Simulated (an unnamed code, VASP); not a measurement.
**Two plane-wave programs on GaN**

INCAR

```
SYSTEM = GaN
  PREC = Accurate
  ENCUT = 520
  EDIFF = 1E-6
  ISMEAR = 0
  SIGMA = 0.05
  LREAL = .FALSE.
  LASPH = .TRUE.
  NELM = 100
  ALGO = Normal
  ISIF = 2
  LWAVE = .FALSE.
  LCHARG = .FALSE.
  GGA = PE
  NBANDS = 36
```

Contents of KPOINTS:

```
Automatic mesh
0
G
  10 10 4
  0 0 0
```

Contents of POSCAR:

```
GaN
1.0
    2.2742384928     -2.2742384928      0.0000000000
    2.2742384928      0.0000000000     -2.2742384928
    8.3387228576      2.6533540494      2.6533540494
Ga N
3 3
Direct
    0.3402763900     -0.6597236100      0.7917000000
   -0.0486236100     -0.0486236100      0.4583666667
    0.5624763900      0.5624763900      0.1250333333
   -0.0624986100     -0.0624986100      0.8750333333
    0.5486013900     -0.4513986100      0.5417000000
    0.1597013900      0.1597013900      0.2083666667
```

Input for the unnamed code:

```yaml
crystal:
  lattice:
    - [2.2742384928, -2.2742384928, 0.0]
    - [2.2742384928, 0.0, -2.2742384928]
    - [8.3387228576, 2.6533540494, 2.6533540494]
  atoms:
    - { symbol: Ga, position: [0.34027639, -0.65972361, 0.7917] }
    - { symbol: Ga, position: [-0.04862361, -0.04862361, 0.4583666667] }
    - { symbol: Ga, position: [0.56247639, 0.56247639, 0.1250333333] }
    - { symbol: "N", position: [-0.06249861, -0.06249861, 0.8750333333] }
    - { symbol: "N", position: [0.54860139, -0.45139861, 0.5417] }
    - { symbol: "N", position: [0.15970139, 0.15970139, 0.2083666667] }
basis:
  ecutwfc: 420
kpoints:
  mp_grid: { grid: [10, 10, 4] }
hamiltonian:
  xc: pbe
scf:
  occupations: { method: gaussian, width: 0.05 }
output:
  forces: true
  stress: true
  eigenvalues: true
```

Alike in both runs: task single point; functional PBE; k mesh 10 × 10 × 4; occupations gaussian, width 0.05 eV; no spin polarisation.

|  | VASP | unnamed code |
| --- | --- | --- |
| version | VASP 6.6.1 | unnamed code |
| potentials or method | VASP PAW PBE potentials, release 64 (Ga_d, N), cutoff 520 eV | scalar-relativistic, plane waves, PAW |
| valence electrons in the cell | 54 | 54 |

|  | VASP | unnamed code | unnamed code less VASP |
| --- | --- | --- | --- |
| gap on the k mesh at the Fermi level (eV) | 1.11 | 1.11 | -0.003 |
| least direct gap on the mesh (eV) | 1.11 | 1.11 | -0.003 |
| pressure (GPa) | -1.5 | -1.6 | -0.08 |
| traceless stress, the component that is largest in VASP (GPa) | -4.65 | -4.63 | +0.018 |
| rms of the force components (eV/Å) | 0.409 | 0.411 | +0.0026 |

Atom by atom the forces differ by 0.003 eV/Å (rms over components).

How long it took:

|  | unnamed code | VASP |
| --- | --- | --- |
| wall time | 8.3 s | not given |
| run on | 2 threads | 1 core |
| processor | Arm Neoverse V2 | Intel Xeon 8259CL |
| launch command | `dft run input.yaml --threads 2 --pin off --max-ram 5120MiB --backend cpu --events-out ev --progress --plain --runs-dir out` | `mpirun -np 1 vasp_std > vasp.out` |

Each run was timed once on a shared host, so it is rough. A run may also have computed things that aren't shown. The unnamed code was a development build.
